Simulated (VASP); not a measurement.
Set up this calculation in VASP 6.6.1, as the native input.

- Task: single point
- Functional: PBE
- Dispersion: D3(BJ)
- Potentials or basis: VASP PAW PBE potentials, release 64 (Te, Mo_sv)
- Cutoff: 500 eV
- k mesh: 9 × 9 × 2
- Occupations: gaussian, width 0.05 eV
- Spin: no spin polarisation
- Dipole correction: no
- Further INCAR settings: ALGO = Normal; EDIFF = 1e-06; NBANDS = 35

The structure of Te2Mo lies in POSCAR:

```
Te2Mo
1.0
   -3.4951585384      0.0000000000      0.0000000000
   -1.7475792692     -3.0268960845      0.0000000000
   -0.5825264231      0.0000000000     17.4491234651
Te Mo
4 2
Direct
    0.2865703078      0.3333333333      0.2805781535
    0.2137437104      0.3333333333      0.7175377376
    0.3246461877      0.3333333333      0.0521228739
    0.2518195903      0.3333333333      0.4890824580
   -0.0641383843      0.0000000000      0.3848303057
   -0.1369649816      0.0000000000      0.8217898899
```

This cell differs from its parent crystal: the part above a cut slid along it.

The input as run:

INCAR

```
SYSTEM = Te2Mo
PREC = Accurate
ENCUT = 500
EDIFF = 1E-6
ISMEAR = 0
SIGMA = 0.05
LREAL = .FALSE.
LASPH = .TRUE.
NELM = 120
ALGO = Normal
ISIF = 2
LWAVE = .FALSE.
LCHARG = .TRUE.
GGA = PE
IVDW = 12
LELF = .TRUE.
LVHAR = .TRUE.
NBANDS = 35
GGA_COMPAT = .FALSE.
```

KPOINTS

```
regular mesh
0
G
  9 9 2
  0 0 0
```

Potentials or basis: VASP PAW PBE potentials, release 64 (Te, Mo_sv).

Launch:

```sh
$ cat potpaw_PBE.64/Te/POTCAR potpaw_PBE.64/Mo_sv/POTCAR > POTCAR
$ mpirun -np 1 vasp_std > vasp.out
```

Results of the run:

```yaml
Pressure: -5.2 GPa
Largest_force: 0.946 eV/Å
Band_gap_on_the_k_mesh: zero (bands 26 and 27 overlap by 0.76 eV)
Dispersion_energy_per_atom: -0.466 eV
```

Caveat: the cell differs from its parent crystal (the part above a cut slid along it); the cell stands under tension; spin-orbit coupling is left out, which moves the levels of the heavy elements.

Wall time 8.6 min on 1 thread of Oxide Virtual Turin-like Processor, with other jobs on the host, peak memory 0.55 GiB.
